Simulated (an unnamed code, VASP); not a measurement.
# Ag in VASP and in the unnamed code

The input INCAR:

```
SYSTEM = Ag
  PREC = Accurate
  ENCUT = 520
  EDIFF = 1E-7
  ISMEAR = -1
  SIGMA = 0.1
  LREAL = .FALSE.
  LASPH = .TRUE.
  NELM = 80
  ALGO = Normal
  ISIF = 2
  LWAVE = .FALSE.
  LCHARG = .TRUE.
  LELF = .TRUE.
  LVHAR = .TRUE.
  NBANDS = 18
```

Contents of KPOINTS:

```
regular mesh
0
G
  14 14 8
  0 0 0
```

File POSCAR:

```
Ag
1.0
    2.7596046039      0.0000000000      0.0000000000
   -1.3798023020      2.3898876914      0.0000000000
    0.0000000000      0.0000000000      4.4819295629
Ag
2
Direct
    0.3333333333      0.6666666667      0.2500000000
    0.6666666667      0.3333333333      0.7500000000
```

Input for the unnamed code:

```yaml
crystal:
  lattice:
    - [2.7596046039, 0.0, 0.0]
    - [-1.379802302, 2.3898876914, 0.0]
    - [0.0, 0.0, 4.4819295629]
  atoms:
    - { symbol: Ag, position: [0.3333333333, 0.6666666667, 0.25] }
    - { symbol: Ag, position: [0.6666666667, 0.3333333333, 0.75] }
hamiltonian:
  xc: lda
  pseudopotentials:
    kind: paw
    paw:
      Ag: "pseudopotentials/Ag.paw"
basis:
  ecutwfc: 420
  fft_grid_basis: typed
kpoints:
  mp_grid: { grid: [14, 14, 8], shift: [0, 0, 0] }
magnetization:
  spin_polarized: false
scf:
  occupations: { method: fermi_dirac, width: 0.1 }
  lower_state_search: "off"
output:
  stress: true
```

Alike in both runs: task single point; functional LDA; k mesh 14 × 14 × 8; occupations fermi-dirac, width 0.1 eV; no spin polarisation.

```csv
,VASP,unnamed code
version,VASP 6.6.1,unnamed code
potentials or method,"VASP PAW LDA potentials, release 64 (Ag), cutoff 520 eV","plane waves (420 eV) with PAW, scalar-relativistic"
valence electrons in the cell,22,38
```

```csv
,VASP,unnamed code,unnamed code less VASP
pressure (GPa),14.5,14.3,-0.15
"traceless stress, the component that is largest in VASP (GPa)",1.02,1.04,+0.017
```

LDA's correlation is that of Perdew and Zunger in VASP and of Perdew and Wang (1992) in the unnamed code. VASP's potentials hold 22 valence electrons a cell and the unnamed code's 38, so a difference there can come from the potentials and not from the codes.
